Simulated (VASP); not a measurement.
SiC5: single point with PBE

The system is SiC5.

```
Si C
1.0
     2.43950    0.00000    0.00000
    -1.21975    2.11267    0.00000
     0.00000    0.00000   16.83855
Si C
1 5
Direct
  0.00000 0.00000 0.50000
  0.00000 0.00000 0.00000
  0.33333 0.66667 0.75816
  0.66667 0.33333 0.75816
  0.33333 0.66667 0.24184
  0.66667 0.33333 0.24184
```

| Property | Result |
| --- | --- |
| Program | VASP 6.6.1 |
| Task | single point |
| Functional | PBE |
| Potentials or basis | VASP PAW PBE potentials, release 64 (Si, C) |
| Cutoff | 600 eV |
| k mesh | 18 × 18 × 4 |
| Occupations | gaussian, width 0.01 eV |
| Spin | no spin polarisation |
| Dipole correction | no |
| Further INCAR settings | ALGO = Normal; EDIFF = 1e-06; NBANDS = 21 |

```json
{
  "Pressure": "0.0 GPa",
  "Band gap on the k mesh": "zero (bands 12 and 13 overlap by 0.76 eV)"
}
```

Stress tensor (GPa, compression positive):
```
 0.03  0.00  0.00
 0.00  0.03  0.00
 0.00  0.00 -0.13
```

Levels at points of the mesh, in eV from the Fermi level:
```
           k point  band 9  band 10  band 11  band 12  band 13  band 14  band 15  band 16
(0.00, 0.00, 0.00)   -2.40    -2.40    -2.40    -2.17     2.90     5.40     5.40     5.58
(0.50, 0.00, 0.00)   -4.52    -3.60    -1.77    -1.77     1.24     2.27     2.35     2.96
(0.00, 0.00, 0.50)   -2.40    -2.40    -2.40    -2.17     2.94     5.00     5.40     5.40
(0.50, 0.00, 0.50)   -4.52    -3.60    -1.77    -1.77     1.24     2.25     2.38     2.95
```

It took 5.3 min on 1 thread of Intel(R) Xeon(R) Processor (Emerald Rapids) (shared host), peak memory 0.35 GiB.

Caveat: semilocal functionals underestimate gaps, and a narrow one can read as zero.
